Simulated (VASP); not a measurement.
# WCl2 (R-3m) in VASP: notebook, part 2 of 2

VASP 6.6.1. Earlier steps stand in the parts before.

## 3. Relaxation of cell and atoms, LDA

INCAR

```
PREC = Accurate ; ENCUT = 600
EDIFF = 1E-6 ; ISMEAR = -1
SIGMA = 0.1 ; LREAL = False
LASPH = True ; NELM = 80
ALGO = Normal ; ISIF = 3
LWAVE = False ; LCHARG = False
IBRION = 2 ; NSW = 60
EDIFFG = -0.01
```

KPOINTS

```
Automatic mesh
0
Gamma
  6 6 6
```

POSCAR

```
WCl2
1.0
    1.8331950000      3.1751820000      0.0000000000
   -1.8331950000      3.1751820000      0.0000000000
   -1.8331950000      1.0583910000      6.0106440000
W Cl
1 2
Direct
    0.0000000000      0.0000000000      0.0000000000
    0.2500000000      0.5000000000      0.7500000000
    0.7500000000      0.5000000000      0.2500000000
```

Potentials or basis: VASP PAW LDA potentials, release 64 (W_sv, Cl).

Launch:

```console
$ cat potpaw_LDA.64/W_sv/POTCAR potpaw_LDA.64/Cl/POTCAR > POTCAR
$ mpirun -np 1 vasp_std > vasp.out
```

OUTCAR:

```text
PREC = Accurate
   ENCUT = 600
   EDIFF = 1E-6
   ISMEAR = -1
   LREAL = False
   LASPH = True
   NELM = 80
   ISIF = 3
   IBRION = 2
   NSW = 60
   EDIFFG = -0.01

 ion  position               nearest neighbor table
   1  0.000  0.000  0.000-   2 2.60   3 2.60   2 2.60   3 2.60   3 2.60   2 2.60
   2  0.250  0.500  0.750-   1 2.60   1 2.60   1 2.60
   3  0.750  0.500  0.250-   1 2.60   1 2.60   1 2.60

  LATTYP: Found a trigonal (rhomboedric) cell.
 ALAT       =     6.3724906208
 COS(alpha) =     0.8344882183

  Lattice vectors:

 A1 = (   1.8331950000,   1.0583910000,   6.0106440000)
 A2 = (  -1.8331950000,   1.0583910000,   6.0106440000)
 A3 = (   0.0000000000,  -2.1167910000,   6.0106440000)

Analysis of symmetry for initial positions (statically):
=====================================================================
 Subroutine PRICEL returns:
 Original cell was already a primitive cell.

 Routine SETGRP: Setting up the symmetry group for a
 trigonal (rhombohedral) supercell.

 Subroutine GETGRP returns: Found 12 space group operations
 (whereof 12 operations were pure point group operations)
 out of a pool of 12 trial point group operations.

The static configuration has the point symmetry D_3d.

Analysis of symmetry for dynamics (positions and initial velocities):
=====================================================================
 Subroutine PRICEL returns:
 Original cell was already a primitive cell.

 Routine SETGRP: Setting up the symmetry group for a
 trigonal (rhombohedral) supercell.

 Subroutine GETGRP returns: Found 12 space group operations
 (whereof 12 operations were pure point group operations)
 out of a pool of 12 trial point group operations.

The dynamic configuration has the point symmetry D_3d.

 Subroutine INISYM returns: Found 12 space group operations
 (whereof 12 operations are pure point group operations),
 and found     1 'primitive' translations

----------------------------------------------------------------------------------------

                                     Primitive cell

  volume of cell :      69.9726

  direct lattice vectors                    reciprocal lattice vectors
     1.833195000  3.175182000  0.000000000     0.272747853  0.157471288  0.055457253
    -1.833195000  3.175182000  0.000000000    -0.272747853  0.157471288 -0.110914270
    -1.833195000  1.058391000  6.010644000     0.000000000  0.000000000  0.166371524

  length of vectors
     3.666385774  3.666385774  6.372490621     0.319787593  0.333902041  0.166371524

  position of ions in fractional coordinates (direct lattice)
     0.000000000  0.000000000  0.000000000
     0.250000000  0.500000000  0.750000000
     0.750000000  0.500000000  0.250000000

  ion indices of the primitive-cell ions
   primitive index   ion index
                 1           1
                 2           2
                 3           3

----------------------------------------------------------------------------------------

 KPOINTS: Automatic mesh

Automatic generation of k-mesh.
 Grid dimensions read from file:
 generate k-points for:    6    6    6

 Generating k-lattice:

  Cartesian coordinates                     Fractional coordinates (reciprocal lattice)
     0.045457975  0.026245215  0.009242876     0.166666667  0.000000000  0.000000000
    -0.045457975  0.026245215 -0.018485712     0.000000000  0.166666667 -0.000000000
     0.000000000  0.000000000  0.027728587     0.000000000  0.000000000  0.166666667

  Length of vectors
     0.053297932  0.055650340  0.027728587

  Shift w.r.t. Gamma in fractional coordinates (k-lattice)
     0.000000000  0.000000000  0.000000000

 Subroutine IBZKPT returns following result:
 ===========================================

 Found     32 irreducible k-points:

 Following reciprocal coordinates:
            Coordinates               Weight
  0.000000  0.000000  0.000000      1.000000
  0.166667  0.000000 -0.000000      6.000000
  0.333333  0.000000  0.000000      6.000000
  0.500000  0.000000  0.000000      3.000000
  0.000000  0.166667  0.000000      6.000000
  0.333333  0.166667  0.000000      6.000000
[... 16 lines left out ...]
 -0.166667  0.500000  0.166667     12.000000
  0.000000 -0.333333  0.166667      6.000000
 [... further k-points ...]
   k-points           NKPTS =     32   k-points in BZ     NKDIM =     32   number of bands    NBANDS=     18
   number of dos      NEDOS =    301   number of ions     NIONS =      3
   total plane-waves  NPLWV =  48600
   dimension x,y,z NGX =    30 NGY =   30 NGZ =   54
   dimension x,y,z NGXF=    60 NGYF=   60 NGZF=  108
   ions per type =               1   2
   NGX,Y,Z   is equivalent  to a cutoff of  13.60, 13.60, 14.09 a.u.
   NGXF,Y,Z  is equivalent  to a cutoff of  27.21, 27.21, 28.18 a.u.
 SYSTEM =  unknown system
   PREC   = accura    normal or accurate (medium, high low for compatibility)
   ISTART =      0    job   : 0-new  1-cont  2-samecut
   ICHARG =      2    charge: 1-file 2-atom 10-const
   ISPIN  =      1    spin polarized calculation?
   LNONCOLLINEAR =      F non collinear calculations
   LSORBIT =      F    spin-orbit coupling
   LASPH  =      T    aspherical Exc in radial PAW
   ENCUT  =  600.0 eV  44.10 Ry    6.64 a.u.   7.32  7.32 12.73*2*pi/ulx,y,z
   NELM   =     80;   NELMIN=  2; NELMDL= -5     # of ELM steps
   EDIFF  = 0.1E-05   stopping-criterion for ELM
   LREAL  =      F    real-space projection
   EDIFFG = -.1E-01   stopping-criterion for IOM
   NSW    =     60    number of steps for IOM
   IBRION =      2    ionic relax: 0-MD 1-quasi-New 2-CG
   NFREE  =      1    steps in history (QN), initial steepest desc. (CG)
   ISIF   =      3    stress and relaxation
   ISYM   =      2    0-nonsym 1-usesym 2-fastsym
   POTIM  = 0.5000    time-step for ionic-motion
   TEBEG  =    0.0;   TEEND  =   0.0 temperature during run
   PSTRESS=    0.0 pullay stress
   NELECT =      28.0000    total number of electrons
   NUPDOWN=      -1.0000    fix difference up-down
   EMIN   =  10.00;   EMAX   =-10.00  energy-range for DOS
   EFERMI =   0.00;   METHOD = LEGACY
   ISMEAR =    -1;   SIGMA  =   0.10  broadening in eV -4-tet -1-fermi 0-gaus
   EFERMI_NEDOS =   21; number of points for ismear=-14 and -15
   IALGO  =     38    algorithm
   IMIX   =      4    mixing-type and parameters
     AMIX     =   0.40;   BMIX     =  1.00
     AMIX_MAG =   1.60;   BMIX_MAG =  1.00
  volume/ion in A,a.u.               =      23.32       157.40
  Fermi-wavevector in a.u.,A,eV,Ry     =   1.206382  2.279731 19.801332  1.455357
  Thomas-Fermi vector in A             =   2.342051
   LORBIT       =      0    0 simple, 1 ext, 2 COOP (PROOUT), +10 PAW based schemes
   GGA     = CA    functional components
   LHFCALC =     F    Hartree Fock is set to
   AEXX    =    0.0000 exact exchange contribution
   IVDW    =     0    specifies the selected vdW correction
   LEPSILON=     F    determine dielectric tensor
   LRPA    =     F    only Hartree local field effects (RPA)
 conjugate gradient relaxation of ions
 non-spin polarized calculation
  energy-cutoff  :      600.00
  volume of cell :       69.97
 maximum number of plane-waves:      2383
 NGX is ok and might be reduce to    30

--------------------------------------- Ionic step        1  -------------------------------------------

 number of electron      28.0000002 magnetization

 Free energy of the ion-electron system (eV)
  ---------------------------------------------------
  ext. energy  EPLUGINS =         0.00000000
  ---------------------------------------------------
  free energy    TOTEN  =       -17.88026419 eV

  energy without entropy =      -17.78278379  energy(sigma->0) =      -17.83152399

 E-fermi :   5.2742     XC(G=0):  -9.9153

 val. band max:        5.2174597951   @ k =   0.5000   0.1667  -0.0000
 cond. band min:       5.3472260681   @ k =   0.0000   0.3333   0.0000
 fundamental gap:      0.1297662730
 Fermi energy:         5.2741545754

 k-point     1 :       0.0000    0.0000    0.0000
  band No.  band energies     occupation
      1     -69.2182      2.00000
      2     -33.6417      2.00000
      3     -33.6417      2.00000
      4     -33.6157      2.00000
      5     -12.7777      2.00000
      6     -11.9806      2.00000
[... 599 lines left out ...]
  FREE ENERGIE OF THE ION-ELECTRON SYSTEM (eV)
  ---------------------------------------------------
  free  energy   TOTEN  =       -18.8325868978 eV

  energy  without entropy=      -18.7696420479  energy(sigma->0) =      -18.80111447

[... ionic steps 4 to 18 ...]

--------------------------------------- Ionic step       19  -------------------------------------------

 number of electron      27.9999997 magnetization

------------------------ aborting loop because EDIFF is reached ----------------------------------------
[... 69 lines left out ...]
--------------------------------------- Ionic step       21  -------------------------------------------

 number of electron      27.9999997 magnetization

 Free energy of the ion-electron system (eV)
  ---------------------------------------------------
  ext. energy  EPLUGINS =         0.00000000
  ---------------------------------------------------
  free energy    TOTEN  =       -19.54715425 eV

  energy without entropy =      -19.49825539  energy(sigma->0) =      -19.52270482

 E-fermi :   8.5360     XC(G=0): -11.3801

 val. band max:        8.4387540766   @ k =   0.3333   0.0000   0.0000
 cond. band min:       8.5390099933   @ k =   0.3333   0.0000   0.3333
 fundamental gap:      0.1002559167
 Fermi energy:         8.5359800018

 k-point     1 :       0.0000    0.0000    0.0000
  band No.  band energies     occupation
      1     -66.1257      2.00000
      2     -30.9579      2.00000
      3     -30.2712      2.00000
      4     -30.2712      2.00000
      5     -11.0122      2.00000
      6     -10.0356      2.00000
[... 525 lines left out ...]
  FREE ENERGIE OF THE ION-ELECTRON SYSTEM (eV)
  ---------------------------------------------------
  free  energy   TOTEN  =       -19.5471542541 eV

  energy  without entropy=      -19.4982553862  energy(sigma->0) =      -19.52270482

 reached required accuracy - stopping structural energy minimisation
```

CONTCAR:

```text
WCl2
   1.00000000000000
     1.5255936801931929    2.6424032033821110   -0.0000000936160719
    -1.5255936801931929    2.6424032033821110   -0.0000000936160719
    -1.5255936801931929    0.8807983483900813    6.4956394438446230
  W               Cl
     1     2
Direct
     0.0000000000000000    0.0000000000000000    0.0000000000000000
     0.2452409866671830    0.5095180252893872    0.7357229613777958
     0.7547590133328169    0.4904819747106131    0.2642770386222040

  0.00000000E+00  0.00000000E+00  0.00000000E+00
  0.00000000E+00  0.00000000E+00  0.00000000E+00
  0.00000000E+00  0.00000000E+00  0.00000000E+00
```

Wall time 8.5 min (1 thread of Intel Xeon 8481C, shared host); peak memory 0.22 GiB.

What came out:

```
Free energy                           : -19.5472 eV
Relaxed volume                        : 17.46 Å³/atom
Relaxed cell                          : a = 3.051 Å, b = 3.051 Å, c = 6.730 Å, α = 76.90°, β = 90.00°, γ = 60.00°
Space group after relaxing (to 0.1 Å) : R-3m (No. 166)
Energy gained by relaxing             : 555.6 meV/atom
Ionic steps                           : 21
Pressure after relaxing               : 0.0 GPa
Largest force after relaxing          : 0.005 eV/Å
Band gap on the k mesh                : zero (bands 14 and 15 overlap by 2.18 eV)
```

Forces in eV/Å, atoms in the order of the input:
```
W    0.000  0.000  0.000
Cl   0.000  0.000 -0.005
Cl   0.000  0.000  0.005
```

The path:
| step | energy change (eV) | largest force (eV/Å) | pressure (GPa) | volume (Å³) |
| --- | --- | --- | --- | --- |
| 1 | 0.0000 | 1.2883 | -16.29 | 69.97 |
| 2 | -0.1516 | 4.9290 | 33.54 | 48.51 |
| 3 | -0.9523 | 1.1681 | -0.05 | 57.10 |
| 4 | -0.9531 | 1.2418 | 0.52 | 56.86 |
| 5 | -1.3101 | 1.0882 | 1.01 | 54.65 |
| 6 | -1.0862 | 0.5780 | 15.27 | 47.03 |
| 7 | -1.5932 | 0.6721 | 1.43 | 52.45 |
| 8 | -1.6004 | 0.0118 | 5.94 | 49.70 |
| 9 | -1.6540 | 0.3464 | 3.12 | 51.08 |
| 10 | -1.6541 | 0.3081 | 3.37 | 50.92 |
| 11 | -1.6124 | 0.6621 | -6.23 | 54.11 |
| 12 | -1.6663 | 0.0324 | -0.02 | 51.92 |
| 13 | -1.6663 | 0.0259 | 0.01 | 51.90 |
| 14 | -1.6663 | 0.0196 | 0.08 | 51.88 |
| 15 | -1.6664 | 0.0193 | 0.10 | 51.91 |
| 16 | -1.6666 | 0.0191 | 0.12 | 52.00 |
| 17 | -1.6667 | 0.0209 | 0.13 | 52.19 |
| 18 | -1.6668 | 0.0200 | 0.08 | 52.24 |
| 19 | -1.6669 | 0.0178 | -0.09 | 52.40 |
| 20 | -1.6669 | 0.0036 | -0.02 | 52.38 |
| 21 | -1.6669 | 0.0046 | 0.04 | 52.37 |

Final structure:
```yaml
crystal:
  lattice:
    - [1.52559, 2.64240, 0.00000]
    - [-1.52559, 2.64240, 0.00000]
    - [-1.52559, 0.88080, 6.49564]
  atoms:
    - { symbol: W, position: [0.00000, 0.00000, 0.00000] }
    - { symbol: Cl, position: [0.24524, 0.50952, 0.73572] }
    - { symbol: Cl, position: [0.75476, 0.49048, 0.26428] }
```

Caveat: the volume moved by over 15 % at a fixed basis, so the end points are rough; spin-orbit coupling is left out, which moves the levels of the heavy elements.

The gap in the log of VASP goes by the Fermi energy; the results here count the filled bands.